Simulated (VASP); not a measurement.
Here is a VASP 6.6.1 calculation.

Contents of INCAR:

```
SYSTEM = MgO
PREC     = Accurate       ! precision mode
ENCUT    = 520            ! plane-wave cutoff, eV
EDIFF    = 1E-6           ! SCF threshold, eV
ISMEAR   = 0              ! smearing method
SIGMA    = 0.05           ! smearing width, eV
LREAL    = .False.        ! projectors in reciprocal space
LASPH    = .True.         ! aspherical terms in the spheres
NELM     = 120            ! most SCF steps
ALGO     = Normal         ! electronic algorithm
ISIF     = 2              ! what is computed and relaxed
LWAVE    = .False.        ! write WAVECAR
LCHARG   = .True.         ! write CHGCAR
LDIPOL   = .True.       
IDIPOL   = 3            
DIPOL    = 0.5 0.5 0.383
GGA      = PE             ! functional
IVDW     = 12             ! dispersion correction
LELF     = .True.         ! ELF
LVHAR    = .True.       
LVACPOTAV= .True.       
NBANDS   = 16             ! bands
GGA_COMPAT= .False.      
NELMDL   = -8
```

KPOINTS

```
Automatic mesh
0
Gamma
  9 9 1
  0 0 0
```

POSCAR

```
MgO
1.0
    3.2945171172      0.0000000000      0.0000000000
   -1.6472585586      2.8531355167      0.0000000000
    0.0000000000      0.0000000000     17.5000000000
Mg O
2 2
Direct
    0.3333333333      0.6666666667      0.2571428571
    0.6666666667      0.8333333333      0.5085714286
    0.6666666667      0.3333333333      0.2571428571
    0.3333333333      1.1666666667      0.5085714286
```

Potentials or basis: VASP PAW PBE potentials, release 64 (Mg, O).

Run with:

```bash
$ cat potpaw_PBE.64/Mg/POTCAR potpaw_PBE.64/O/POTCAR > POTCAR
$ mpirun -np 1 vasp_std > vasp.out
```

Question: What does it give for the band gap on the k mesh?

Answer: 2.98 eV (least direct gap 3.34 eV).

Question: Estimate the largest force.

Answer: 0.062 eV/Å.

Forces in eV/Å, atoms in the order of the input:
```
Mg  -0.007 -0.004  0.061
Mg   0.007  0.004 -0.061
O    0.005  0.003  0.001
O   -0.005 -0.003 -0.001
```

Caveat: the cell differs from its parent crystal (layers slid over each other).

Run time: the PBE+D3(BJ) single point behind this (4 atoms in its input) took 2.7 min on one MPI rank of Intel Xeon 8481C. The host was shared, so the time is rough.
